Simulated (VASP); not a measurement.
Crystal: Mg.

```
CELL_PARAMETERS angstrom
3.20930 0.00000 0.00000
-1.60465 2.77934 0.00000
0.00000 0.00000 5.21030
ATOMIC_POSITIONS crystal
Mg 0.33333 0.66667 0.25000
Mg 0.66667 0.33333 0.75000
```

| Item | Value |
| --- | --- |
| Program | VASP 6.6.1 |
| Task | relaxation of cell and atoms |
| Functional | LDA |
| Potentials or basis | VASP PAW LDA potentials, release 64 (Mg) |
| Cutoff | 600 eV |
| k mesh | 15 × 15 × 8 |
| Occupations | gaussian, width 0.1 eV |
| Spin | no spin polarisation |

At the start: pressure -2.8 GPa; volume 23.24 Å³/atom.

Problem. How do energy, volume and symmetry change on relaxing?

Solution. Over 8 steps the energy falls by 17.6 meV/atom and the volume is 21.43 Å³/atom (-7.8 %); space group P6_3/mmc (No. 194, to 0.1 Å) before and after.

Step by step:
```tsv
step	energy change (eV)	largest force (eV/Å)	pressure (GPa)	volume (Å³)
1	0.0000	0.0000	-2.81	46.47
2	-0.0322	0.0000	-0.85	43.79
3	-0.0349	0.0000	-0.02	42.87
4	-0.0349	0.0000	0.04	42.80
5	-0.0351	0.0000	0.04	42.81
6	-0.0351	0.0000	0.03	42.82
7	-0.0351	0.0000	0.03	42.82
8	-0.0351	0.0000	0.00	42.85
```

Final structure:
```
Mg
1.0
     3.13817    0.00000    0.00000
    -1.56908    2.71773    0.00000
     0.00000    0.00000    5.02468
Mg
2
Direct
  0.33333 0.66667 0.25000
  0.66667 0.33333 0.75000
```

Timing: the LDA cell relaxation behind this (2 atoms in its input) took 87 s on one MPI rank of Intel Xeon (Emerald Rapids). The command was `mpirun -np 1 vasp_std > vasp.out`. The host was shared with other jobs.
